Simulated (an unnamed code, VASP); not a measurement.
## BAs in VASP and in the unnamed code

POSCAR

```
BAs
1.0
   -0.0358780141      2.3918676074      2.3918676074
    2.3918676074     -0.0358780141      2.3918676074
    2.3559895933      2.3559895933      0.0000000000
B As
1 1
Direct
   -0.0012130161     -0.0012130161      0.0012130161
    0.2512130161      0.2512130161      0.2487869839
```

Contents of INCAR.step1:

```
PREC = Accurate ; ENCUT = 520
ISMEAR = 0 ; SIGMA = 0.01
LREAL = F ; LASPH = T
NELM = 60 ; NBANDS = 11
GGA = PE ; ALGO = Normal
EDIFF = 1E-4 ; LWAVE = T
LCHARG = F
```

File INCAR.step2:

```
PREC = Accurate ; ENCUT = 520
EDIFF = 1E-7 ; ISMEAR = 0
SIGMA = 0.01 ; LREAL = F
LASPH = T ; NELM = 60
ALGO = Normal ; ISIF = 2
LWAVE = F ; LCHARG = F
METAGGA = R2SCAN ; LMIXTAU = T
NBANDS = 11 ; ISTART = 1
```

The input KPOINTS:

```
regular mesh
0
Gamma
  10 10 10
```

Input for the unnamed code:

```yaml
crystal:
  lattice:
    - [-0.0358780141, 2.3918676074, 2.3918676074]
    - [2.3918676074, -0.0358780141, 2.3918676074]
    - [2.3559895933, 2.3559895933, 0.0]
  atoms:
    - { symbol: B, position: [-0.0012130161, -0.0012130161, 0.0012130161] }
    - { symbol: As, position: [0.2512130161, 0.2512130161, 0.2487869839] }
kpoints:
  mp_grid: { grid: [10, 10, 10] }
  band_path:
    path:
      - [0.0, 0.0, 0.0]
      - [-0.5, -0.5, 0.0]
      - [-0.375, -0.375, 0.25]
      - [-0.375, 0.0, 0.375]
      - [0.0, 0.0, 0.5]
      - [-0.5, -0.25, 0.25]
      - [0.424479, 0.424479, 0.0]
    npoints: 1
hamiltonian:
  xc: r2scan
scf:
  occupations: { method: fixed }
  n_extra_bands: 4
output:
  forces: true
  stress: true
  eigenvalues: true
```

Change from the starting cell: shear_xy strain -3.0%.

Alike in both runs: task single point; functional r2SCAN; k mesh 10 × 10 × 10; no spin polarisation.

```csv
,VASP,unnamed code
version,VASP 6.6.1,unnamed code
potentials or method,"VASP PAW PBE potentials, release 64 (B, As)","plane waves, PAW"
plane-wave cutoff (eV),520,500
occupations,"gaussian, width 0.01 eV",fixed
valence electrons in the cell,8,18
```

|  | VASP | unnamed code | unnamed code less VASP |
| --- | --- | --- | --- |
| gap on the k mesh at the Fermi level (eV) | 1.18 | 1.18 | 0.000 |
| pressure (GPa) | 0.4 | 0.1 | -0.25 |
| traceless stress, the component that is largest in VASP (GPa) | 4.75 | 4.73 | -0.024 |
| rms of the force components (eV/Å) | 0.003 | 0.001 | -0.0025 |

VASP's potentials were made for PBE, not for r2SCAN. Atom by atom the forces differ by 0.002 eV/Å (rms over components). VASP's potentials hold 8 valence electrons a cell and the unnamed code's 18, so a difference there can come from the potentials and not from the codes.

Time and hardware:

|  | VASP | unnamed code |
| --- | --- | --- |
| wall time | not given | 3.8 s |
| run on | 1 core | 2 threads |
| processor | Intel Xeon Platinum 8488C (Sapphire Rapids) | not recorded |
| launch command | `mpirun -np 1 vasp_std > vasp.out` | `dft run input.yaml --threads 2 --pin off --max-ram 2211MiB --backend cpu --events-out ev --progress --plain --runs-dir out` |

Each run was timed once on a shared host, so it is rough. A time includes anything else that the run computed. The unnamed code was a development build. These times show the scale of the cost.
